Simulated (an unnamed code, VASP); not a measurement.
Two plane-wave programs on Be3Mo2

INCAR

```
SYSTEM = Be3Mo2
  PREC = Accurate
  ENCUT = 520
  EDIFF = 1E-6
  ISMEAR = 0
  SIGMA = 0.1
  LREAL = .FALSE.
  LASPH = .TRUE.
  NELM = 150
  ALGO = Fast
  ISIF = 2
  LWAVE = .FALSE.
  LCHARG = .TRUE.
  ISPIN = 2
  MAGMOM = 0 0 0 1 1
  LORBIT = 11
  LMAXMIX = 4
  GGA = PE
  LELF = .TRUE.
  LVHAR = .TRUE.
  NBANDS = 29
```

The input KPOINTS:

```
regular mesh
0
G
  8 8 8
  0 0 0
```

Contents of POSCAR:

```
Be3Mo2
1.0
   -1.5395055589      1.5395055589      6.5044261313
    1.5395055589     -1.5395055589      6.5044261313
    1.5395055589      1.5395055589     -6.5044261313
Be Mo
3 2
Direct
    0.0975802032      0.0975802032      0.0000000000
    0.5000000000      0.5000000000      0.0000000000
    0.9024197968      0.9024197968      0.0000000000
    0.3041924333      0.3041924333      0.0000000000
    0.6958075667      0.6958075667      0.0000000000
```

Input for the unnamed code:

```yaml
crystal:
  lattice:
    - [-1.5395055589, 1.5395055589, 6.5044261313]
    - [1.5395055589, -1.5395055589, 6.5044261313]
    - [1.5395055589, 1.5395055589, -6.5044261313]
  atoms:
    - { symbol: Be, position: [0.0975802032, 0.0975802032, 0.0] }
    - { symbol: Be, position: [0.5, 0.5, 0.0] }
    - { symbol: Be, position: [0.9024197968, 0.9024197968, 0.0] }
    - { symbol: Mo, position: [0.3041924333, 0.3041924333, 0.0], spin: 1.0 }
    - { symbol: Mo, position: [0.6958075667, 0.6958075667, 0.0], spin: 1.0 }
basis:
  ecutwfc: 420
kpoints:
  mp_grid: { grid: [8, 8, 8] }
hamiltonian:
  xc: pbe
scf:
  occupations: { method: gaussian, width: 0.1 }
  lower_state_search: "off"
output:
  forces: true
  stress: true
  eigenvalues: true
  populations: true
magnetization:
  spin_polarized: true
```

Alike in both runs: task single point; functional PBE; k mesh 8 × 8 × 8; occupations gaussian, width 0.1 eV; collinear spin.

|  | VASP | unnamed code |
| --- | --- | --- |
| version | VASP 6.6.1 | unnamed code |
| potentials or method | VASP PAW PBE potentials, release 64 (Be, Mo_sv) | scalar-relativistic, plane waves, PAW |
| plane-wave cutoff (eV) | 520 | 420 |
| valence electrons in the cell | 34 | 34 |

The unnamed code gave:

- gap on the k mesh at the Fermi level (eV): none
- pressure (GPa): 0.1
- traceless stress, the component that is largest in VASP (GPa): -0.13
- rms of the force components (eV/Å): 0.012
- net moment per atom (μB): 0.00

Question: Which values does VASP return?

Answer: gap on the k mesh at the Fermi level (eV): none; pressure (GPa): 0.5; traceless stress, the component that is largest in VASP (GPa): -0.14; rms of the force components (eV/Å): 0.023; net moment per atom (μB): 0.00.

Atom by atom the forces differ by 0.012 eV/Å (rms over components). A gap of «none» marks a metal or a gap that the smearing closes. The unnamed code's warnings: seeded moment not kept.

The k mesh is coarse, so the values compare programs but aren't converged.

How long it took:

- unnamed code: 35 s of wall time on 1 thread of an Arm Neoverse N1, started by `dft run input.yaml --threads 1 --pin off --max-ram 2560MiB --backend cpu --events-out ev --progress --plain --runs-dir out`.

Each time is that of a single run on a shared host, so it is rough. A time includes anything else that the run computed. The unnamed code was a development build. These times show the scale of the cost.
